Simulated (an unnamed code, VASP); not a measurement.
One calculation of Ag, two programs

```
Ag
1.0
     0.00000    3.00403    3.00403
     3.00403    0.00000    3.00403
     3.00403    3.00403    0.00000
Ag
2
Direct
  0.12500 0.12500 0.12500
  0.87500 0.87500 0.87500
```

Alike in both runs: task single point; functional LDA; k mesh 10 × 10 × 10; occupations fermi-dirac, width 0.1 eV; no spin polarisation.

|  | VASP | unnamed code |
| --- | --- | --- |
| version | VASP 6.6.1 | unnamed code |
| potentials or method | VASP PAW LDA potentials, release 64 (Ag), cutoff 520 eV | plane waves (420 eV) with PAW, scalar-relativistic |
| valence electrons in the cell | 22 | 38 |

|  | VASP | unnamed code | unnamed code less VASP |
| --- | --- | --- | --- |
| pressure (GPa) | -1.8 | -1.8 | -0.04 |

LDA's correlation is that of Perdew and Zunger in VASP and of Perdew and Wang (1992) in the unnamed code. VASP's potentials hold 22 valence electrons a cell and the unnamed code's 38, so a difference there can come from the potentials and not from the codes.
